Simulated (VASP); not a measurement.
# InP (F-43m) in VASP: a series of runs

The runs below take InP through single point, with PBE.

Program: VASP 6.6.1. These are calculated values, not measurements. Logs are shortened: lines on timing, memory, paths and dates and some standing lists are left out, and cuts for length are marked.

## (1) The cell of the first run

Symmetry: F-43m, No. 216, cubic system. Conventional cell: a = 5.960 Å, b = 5.960 Å, c = 5.960 Å, α = 90.00°, β = 90.00°, γ = 90.00°. Within 3.4 Å of In (site symmetry -43m) lie 4 P at 2.58 Å. P (site symmetry -43m) has 4 In at 2.58 Å within 3.4 Å.

## (2) Single point, PBE

The input, INCAR:

```
SYSTEM = InP
PREC = Accurate
ENCUT = 500
EDIFF = 1E-6
ISMEAR = 0
SIGMA = 0.02
LREAL = .False.
LASPH = .True.
NELM = 120
ALGO = Normal
ISIF = 2
LWAVE = .False.
LCHARG = .False.
GGA = PE
NBANDS = 16
GGA_COMPAT = .False.
```

The input, KPOINTS:

```
Automatic mesh
0
Gamma
  8 8 8
  0 0 0
```

The input, POSCAR:

```
InP
1.0
    0.0000000000      2.9799784690      2.9799784690
    2.9799784690      0.0000000000      2.9799784690
    2.9799784690      2.9799784690      0.0000000000
In P
1 1
Direct
    0.0000000000      0.0000000000      0.0000000000
    0.2500000000      0.2500000000      0.2500000000
```

Potentials or basis: VASP PAW PBE potentials, release 64 (In_d, P).

Launch:

```
> cat potpaw_PBE.64/In_d/POTCAR potpaw_PBE.64/P/POTCAR > POTCAR
> mpirun -np 1 vasp_std > vasp.out
```

OUTCAR:

```text
SYSTEM = InP
   PREC = Accurate
   ENCUT = 500
   EDIFF = 1E-6
   ISMEAR = 0
   LREAL = .False.
   LASPH = .True.
   NELM = 120
   ISIF = 2
   GGA = PE

 ion  position               nearest neighbor table
   1  0.000  0.000  0.000-   2 2.58   2 2.58   2 2.58   2 2.58
   2  0.250  0.250  0.250-   1 2.58   1 2.58   1 2.58   1 2.58

  LATTYP: Found a face centered cubic cell.
 ALAT       =     5.9599569380

  Lattice vectors:

 A1 = (   0.0000000000,   2.9799784690,   2.9799784690)
 A2 = (   2.9799784690,   0.0000000000,   2.9799784690)
 A3 = (   2.9799784690,   2.9799784690,   0.0000000000)

Analysis of symmetry for initial positions (statically):
=====================================================================
 Subroutine PRICEL returns:
 Original cell was already a primitive cell.

 Routine SETGRP: Setting up the symmetry group for a
 face centered cubic supercell.

 Subroutine GETGRP returns: Found 24 space group operations
 (whereof 24 operations were pure point group operations)
 out of a pool of 48 trial point group operations.

The static configuration has the point symmetry T_d .

Analysis of symmetry for dynamics (positions and initial velocities):
=====================================================================
 Subroutine PRICEL returns:
 Original cell was already a primitive cell.

 Routine SETGRP: Setting up the symmetry group for a
 face centered cubic supercell.

 Subroutine GETGRP returns: Found 24 space group operations
 (whereof 24 operations were pure point group operations)
 out of a pool of 48 trial point group operations.

The dynamic configuration has the point symmetry T_d .

 Subroutine INISYM returns: Found 24 space group operations
 (whereof 24 operations are pure point group operations),
 and found     1 'primitive' translations

----------------------------------------------------------------------------------------

                                     Primitive cell

  volume of cell :      52.9260

  direct lattice vectors                    reciprocal lattice vectors
     0.000000000  2.979978469  2.979978469    -0.167786447  0.167786447  0.167786447
     2.979978469  0.000000000  2.979978469     0.167786447 -0.167786447  0.167786447
     2.979978469  2.979978469  0.000000000     0.167786447  0.167786447 -0.167786447

  length of vectors
     4.214325966  4.214325966  4.214325966     0.290614651  0.290614651  0.290614651

  position of ions in fractional coordinates (direct lattice)
     0.000000000  0.000000000  0.000000000
     0.250000000  0.250000000  0.250000000

  ion indices of the primitive-cell ions
   primitive index   ion index
                 1           1
                 2           2

----------------------------------------------------------------------------------------

 KPOINTS: Automatic mesh

Automatic generation of k-mesh.
 Grid dimensions read from file:
 generate k-points for:    8    8    8

 Generating k-lattice:

  Cartesian coordinates                     Fractional coordinates (reciprocal lattice)
    -0.020973306  0.020973306  0.020973306     0.125000000  0.000000000  0.000000000
     0.020973306 -0.020973306  0.020973306     0.000000000  0.125000000  0.000000000
     0.020973306  0.020973306 -0.020973306     0.000000000  0.000000000  0.125000000

  Length of vectors
     0.036326831  0.036326831  0.036326831

  Shift w.r.t. Gamma in fractional coordinates (k-lattice)
     0.000000000  0.000000000  0.000000000

 Subroutine IBZKPT returns following result:
 ===========================================

 Found     29 irreducible k-points:

 Following reciprocal coordinates:
            Coordinates               Weight
  0.000000  0.000000  0.000000      1.000000
  0.125000  0.000000  0.000000      8.000000
  0.250000  0.000000  0.000000      8.000000
  0.375000  0.000000  0.000000      8.000000
  0.500000  0.000000  0.000000      4.000000
  0.125000  0.125000  0.000000      6.000000
[... 16 lines left out ...]
  0.500000  0.250000  0.125000     48.000000
 -0.375000  0.250000  0.125000     24.000000
 [... further k-points ...]
   k-points           NKPTS =     29   k-points in BZ     NKDIM =     29   number of bands    NBANDS=     16
   number of dos      NEDOS =    301   number of ions     NIONS =      2
   total plane-waves  NPLWV =  32768
   dimension x,y,z NGX =    32 NGY =   32 NGZ =   32
   dimension x,y,z NGXF=    64 NGYF=   64 NGZF=   64
   ions per type =               1   1
   NGX,Y,Z   is equivalent  to a cutoff of  12.62, 12.62, 12.62 a.u.
   NGXF,Y,Z  is equivalent  to a cutoff of  25.25, 25.25, 25.25 a.u.
 SYSTEM =  InP
   PREC   = accura    normal or accurate (medium, high low for compatibility)
   ISTART =      0    job   : 0-new  1-cont  2-samecut
   ICHARG =      2    charge: 1-file 2-atom 10-const
   ISPIN  =      1    spin polarized calculation?
   LNONCOLLINEAR =      F non collinear calculations
   LSORBIT =      F    spin-orbit coupling
   LASPH  =      T    aspherical Exc in radial PAW
   ENCUT  =  500.0 eV  36.75 Ry    6.06 a.u.   7.68  7.68  7.68*2*pi/ulx,y,z
   NELM   =    120;   NELMIN=  2; NELMDL= -5     # of ELM steps
   EDIFF  = 0.1E-05   stopping-criterion for ELM
   LREAL  =      F    real-space projection
   EDIFFG = 0.1E-04   stopping-criterion for IOM
   NSW    =      0    number of steps for IOM
   IBRION =     -1    ionic relax: 0-MD 1-quasi-New 2-CG
   NFREE  =      0    steps in history (QN), initial steepest desc. (CG)
   ISIF   =      2    stress and relaxation
   ISYM   =      2    0-nonsym 1-usesym 2-fastsym
   POTIM  = 0.5000    time-step for ionic-motion
   TEBEG  =    0.0;   TEEND  =   0.0 temperature during run
   PSTRESS=    0.0 pullay stress
   NELECT =      18.0000    total number of electrons
   NUPDOWN=      -1.0000    fix difference up-down
   EMIN   =  10.00;   EMAX   =-10.00  energy-range for DOS
   EFERMI =   0.00;   METHOD = LEGACY
   ISMEAR =     0;   SIGMA  =   0.02  broadening in eV -4-tet -1-fermi 0-gaus
   EFERMI_NEDOS =   21; number of points for ismear=-14 and -15
   IALGO  =     38    algorithm
   IMIX   =      4    mixing-type and parameters
     AMIX     =   0.40;   BMIX     =  1.00
     AMIX_MAG =   1.60;   BMIX_MAG =  1.00
  volume/ion in A,a.u.               =      26.46       178.58
  Fermi-wavevector in a.u.,A,eV,Ry     =   1.142727  2.159441 17.766832  1.305825
  Thomas-Fermi vector in A             =   2.279424
   LORBIT       =      0    0 simple, 1 ext, 2 COOP (PROOUT), +10 PAW based schemes
   GGA     = PE    functional components
   LHFCALC =     F    Hartree Fock is set to
   AEXX    =    0.0000 exact exchange contribution
   IVDW    =     0    specifies the selected vdW correction
   LEPSILON=     F    determine dielectric tensor
   LRPA    =     F    only Hartree local field effects (RPA)
 non-spin polarized calculation
 Gauss-broadening in eV      SIGMA  =   0.02
  energy-cutoff  :      500.00
  volume of cell :       52.93
 maximum number of plane-waves:      1363
   NGX = 15   NGY = 15   NGZ = 15

 number of electron      18.0000005 magnetization

 Free energy of the ion-electron system (eV)
  ---------------------------------------------------
  ext. energy  EPLUGINS =         0.00000000
  ---------------------------------------------------
  free energy    TOTEN  =        -8.40624877 eV

  energy without entropy =       -8.40624877  energy(sigma->0) =       -8.40624877

 E-fermi :   4.7563     XC(G=0):  -9.0621

 val. band max:        4.6548729467   @ k =   0.0000   0.0000   0.0000
 cond. band min:       5.0923993588   @ k =   0.0000   0.0000   0.0000
 fundamental gap:      0.4375264121
 Fermi energy:         4.7562706247

 k-point     1 :       0.0000    0.0000    0.0000
  band No.  band energies     occupation
      1      -9.4409      2.00000
      2      -9.4409      2.00000
      3      -9.4409      2.00000
      4      -9.3125      2.00000
      5      -9.3125      2.00000
      6      -6.5304      2.00000
[... 8 lines left out ...]
     15      14.0230      0.00000
     16      14.0230      0.00000

 k-point     2 :       0.1250    0.0000    0.0000
  band No.  band energies     occupation
      1      -9.4560      2.00000
      2      -9.4346      2.00000
      3      -9.4346      2.00000
      4      -9.3124      2.00000
      5      -9.3124      2.00000
      6      -6.3660      2.00000
[... 8 lines left out ...]
     15      13.4156      0.00000
     16      13.7765      0.00000

 k-point     3 :       0.2500    0.0000    0.0000
  band No.  band energies     occupation
      1      -9.4910      2.00000
      2      -9.4213      2.00000
      3      -9.4213      2.00000
      4      -9.3102      2.00000
      5      -9.3102      2.00000
      6      -5.9079      2.00000
[... 8 lines left out ...]
     15      13.1962      0.00000
     16      13.6878      0.00000

 k-point     4 :       0.3750    0.0000    0.0000
  band No.  band energies     occupation
      1      -9.5244      2.00000
      2      -9.4112      2.00000
      3      -9.4112      2.00000
      4      -9.3045      2.00000
      5      -9.3045      2.00000
      6      -5.3029      2.00000
[... 8 lines left out ...]
     15      14.0780      0.00000
     16      14.0780      0.00000

 k-point     5 :       0.5000    0.0000    0.0000
  band No.  band energies     occupation
      1      -9.5379      2.00000
      2      -9.4081      2.00000
      3      -9.4081      2.00000
      4      -9.3011      2.00000
      5      -9.3011      2.00000
      6      -4.9666      2.00000
[... 8 lines left out ...]
     15      15.1743      0.00000
     16      15.1743      0.00000

 k-point     6 :       0.1250    0.1250    0.0000
  band No.  band energies     occupation
      1      -9.4676      2.00000
      2      -9.4285      2.00000
      3      -9.4285      2.00000
      4      -9.3174      2.00000
      5      -9.3082      2.00000
      6      -6.3115      2.00000
[... 8 lines left out ...]
     15      14.1569      0.00000
     16      14.1670      0.00000

 k-point     7 :       0.2500    0.1250    0.0000
  band No.  band energies     occupation
      1      -9.4964      2.00000
      2      -9.4170      2.00000
      3      -9.4144      2.00000
      4      -9.3208      2.00000
      5      -9.3039      2.00000
      6      -5.9505      2.00000
[... 8 lines left out ...]
     15      14.0563      0.00000
     16      14.8766      0.00000

 k-point     8 :       0.3750    0.1250    0.0000
  band No.  band energies     occupation
      1      -9.5254      2.00000
      2      -9.4083      2.00000
      3      -9.4029      2.00000
      4      -9.3178      2.00000
      5      -9.2996      2.00000
      6      -5.3802      2.00000
[... 8 lines left out ...]
     15      14.5277      0.00000
     16      14.6270      0.00000

 k-point     9 :       0.5000    0.1250    0.0000
  band No.  band energies     occupation
      1      -9.5414      2.00000
      2      -9.4047      2.00000
      3      -9.3991      2.00000
      4      -9.3097      2.00000
      5      -9.2995      2.00000
      6      -4.9034      2.00000
[... 8 lines left out ...]
     15      15.0815      0.00000
     16      15.2015      0.00000
[... 172 lines left out ...]
 k-point    19 :       0.5000    0.3750    0.0000
  band No.  band energies     occupation
      1      -9.5845      2.00000
      2      -9.3657      2.00000
      3      -9.3600      2.00000
      4      -9.3454      2.00000
      5      -9.2872      2.00000
      6      -4.4900      2.00000
[... 8 lines left out ...]
     15      15.4361      0.00000
     16      16.3971      0.00000

 k-point    20 :      -0.3750    0.3750    0.0000
  band No.  band energies     occupation
      1      -9.5721      2.00000
      2      -9.3792      2.00000
      3      -9.3655      2.00000
      4      -9.3340      2.00000
      5      -9.2953      2.00000
      6      -4.3850      2.00000
[... 8 lines left out ...]
     15      14.4415      0.00000
     16      17.2392      0.00000

 k-point    21 :       0.5000    0.5000    0.0000
  band No.  band energies     occupation
      1      -9.5964      2.00000
      2      -9.3538      2.00000
      3      -9.3533      2.00000
      4      -9.3533      2.00000
      5      -9.2831      2.00000
      6      -4.3691      2.00000
[... 8 lines left out ...]
     15      15.3846      0.00000
     16      16.3106      0.00000

 k-point    22 :       0.3750    0.2500    0.1250
  band No.  band energies     occupation
      1      -9.5234      2.00000
      2      -9.4050      2.00000
      3      -9.3997      2.00000
      4      -9.3247      2.00000
      5      -9.2997      2.00000
      6      -5.5272      2.00000
[... 8 lines left out ...]
     15      14.7073      0.00000
     16      16.0411      0.00000

 k-point    23 :       0.5000    0.2500    0.1250
  band No.  band energies     occupation
      1      -9.5433      2.00000
      2      -9.4005      2.00000
      3      -9.3875      2.00000
      4      -9.3214      2.00000
      5      -9.2994      2.00000
      6      -4.9760      2.00000
[... 8 lines left out ...]
     15      15.2759      0.00000
     16      15.9171      0.00000

 k-point    24 :      -0.3750    0.2500    0.1250
  band No.  band energies     occupation
      1      -9.5505      2.00000
      2      -9.4000      2.00000
      3      -9.3832      2.00000
      4      -9.3165      2.00000
      5      -9.3014      2.00000
      6      -4.6768      2.00000
[... 8 lines left out ...]
     15      15.2229      0.00000
     16      15.7942      0.00000

 [... further k-points ...]

------------------------ aborting loop because EDIFF is reached ----------------------------------------

  FORCE on cell =-STRESS in cart. coord.  units (eV):
  Direction    XX          YY          ZZ          XY          YZ          ZX
  --------------------------------------------------------------------------------------
  -------------------------------------------------------------------------------------
  Total       -0.0235252     -0.0235252     -0.0235252     -0.0000000     -0.0000000     -0.0000000
  in kB       -0.7121561     -0.7121561     -0.7121561     -0.0000000     -0.0000000     -0.0000000
  external PRESSURE =      -0.7121561 kB  Pullay stress =       0.0000000 kB

 VOLUME and BASIS-vectors are now :
 -----------------------------------------------------------------------------
  energy-cutoff  :      500.00
  volume of cell :       52.93
      direct lattice vectors                 reciprocal lattice vectors
     0.000000000  2.979978469  2.979978469    -0.167786447  0.167786447  0.167786447
     2.979978469  0.000000000  2.979978469     0.167786447 -0.167786447  0.167786447
     2.979978469  2.979978469  0.000000000     0.167786447  0.167786447 -0.167786447

 POSITION                                       TOTAL-FORCE (eV/Angst)
 -----------------------------------------------------------------------------------
      0.00000      0.00000      0.00000        -0.000000     -0.000000     -0.000000
      1.48999      1.48999      1.48999         0.000000      0.000000      0.000000
 -----------------------------------------------------------------------------------
    total drift:                               -0.000000     -0.000000     -0.000000

  FREE ENERGIE OF THE ION-ELECTRON SYSTEM (eV)
  ---------------------------------------------------
  free  energy   TOTEN  =        -8.4062487708 eV

  energy  without entropy=       -8.4062487708  energy(sigma->0) =       -8.40624877
```

It took 18 s on 1 thread of Intel Xeon (Emerald Rapids), shared host; peak memory 0.18 GiB.

Results:

* Free energy: -8.4062 eV
* Pressure: -0.1 GPa
* Band gap on the k mesh: 0.44 eV

Levels at points of the mesh, in eV from the valence-band top:
| k point | band 7 | band 8 | band 9 | band 10 | band 11 | band 12 |
| --- | --- | --- | --- | --- | --- | --- |
| (0.00, 0.00, 0.00) | 0.00 | 0.00 | 0.00 | 0.44 | 4.09 | 4.09 |
| (0.50, 0.00, 0.00) | -5.47 | -0.90 | -0.90 | 1.38 | 4.80 | 4.80 |
| (0.50, 0.50, 0.00) | -5.54 | -2.16 | -2.16 | 1.85 | 2.26 | 8.91 |

Caveat: semilocal functionals underestimate gaps, and a narrow one can read as zero; spin-orbit coupling is left out, which moves the levels of the heavy elements.

## (3) Single point, PBE

The input, INCAR:

```
SYSTEM = InP
PREC = Accurate ; ENCUT = 500
EDIFF = 1E-6 ; ISMEAR = 0
SIGMA = 0.02 ; LREAL = .False.
LASPH = .True. ; NELM = 120
ALGO = Normal ; ISIF = 2
LWAVE = .False. ; LCHARG = .False.
GGA = PE ; NBANDS = 16
GGA_COMPAT = .False.
```

The input, KPOINTS:

```
Automatic mesh
0
Gamma
  10 10 10
  0 0 0
```

POSCAR is that of step 2.

Potentials or basis: VASP PAW PBE potentials, release 64 (In_d, P).

Launch:

```
> cat potpaw_PBE.64/In_d/POTCAR potpaw_PBE.64/P/POTCAR > POTCAR
> mpirun -np 1 vasp_std > vasp.out
```

It took 22 s on 1 thread of Intel Xeon (Emerald Rapids), shared host; peak memory 0.19 GiB.

It converged, with:

- Free energy: -8.4080 eV
- Pressure: -0.1 GPa
- Band gap on the k mesh: 0.44 eV

Levels at points of the mesh, in eV from the valence-band top:
```tsv
k point	band 6	band 7	band 8	band 9	band 10	band 11	band 12	band 13
(0.00, 0.00, 0.00)	-11.19	0.00	0.00	0.00	0.44	4.09	4.09	4.09
(0.50, 0.00, 0.00)	-9.62	-5.47	-0.90	-0.90	1.38	4.80	4.80	6.99
(0.50, 0.50, 0.00)	-9.02	-5.54	-2.16	-2.16	1.85	2.26	8.91	9.26
```

Caveat: semilocal functionals underestimate gaps, and a narrow one can read as zero; spin-orbit coupling is left out, which moves the levels of the heavy elements.
